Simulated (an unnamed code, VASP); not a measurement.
## B5W3 in VASP and in the unnamed code

```
B W
1.0
    -2.79731    2.79731    2.79731
     2.79731   -2.79731    2.79731
     2.79731    2.79731   -2.79731
B W
5 3
Direct
  0.00000 0.00000 0.00000
  0.00000 0.00000 0.50000
  0.00000 0.50000 0.00000
  0.50000 0.00000 0.00000
  0.50000 0.50000 0.50000
  0.00000 0.50000 0.50000
  0.50000 0.50000 0.00000
  0.50000 0.00000 0.50000
```

Change from the starting cell: species swapped into the Fe5Co3 type (Im-3m, No. 229).

Alike in both runs: task relaxation of cell and atoms; functional PBE; k mesh 4 × 4 × 4; occupations gaussian, width 0.1 eV; no spin polarisation.

|  | VASP | unnamed code |
| --- | --- | --- |
| version | VASP 6.6.1 | unnamed code |
| potentials or method | VASP PAW PBE potentials, release 64 (B, W_sv) | scalar-relativistic, plane waves, PAW |
| plane-wave cutoff (eV) | 600 | 420 |
| valence electrons in the cell | 57 | 57 |

```csv
,VASP,unnamed code,unnamed code less VASP
"gap on the k mesh at the Fermi level, each at its own relaxed structure (eV)",none,none,-
relaxed volume (Å³/atom),10.15,10.13,-0.020
relaxed length of the cell vector where the two differ most in proportion (Å),4.725,4.722,-0.0031
```

A gap of «none» marks a metal or a gap that the smearing closes.

The k mesh is coarse, so the values compare programs but aren't converged. Neither program's run includes spin-orbit coupling.

Time and hardware:

|  | VASP | unnamed code |
| --- | --- | --- |
| wall time | not given | 8.2 s |
| run on | 1 core | 1 thread |
| processor | Intel Xeon 8259CL | Intel Xeon 6975P-C (Granite Rapids) |
| launch command | `mpirun -np 1 vasp_std > vasp.out` | `dft run input.yaml --threads 1 --pin off --max-ram 2048MiB --backend cpu --events-out ev --progress --plain --runs-dir out` |

Each time is that of a single run on a shared host, so it is rough. The unnamed code's time covers its whole relaxation, of 5 steps. The unnamed code was a development build.
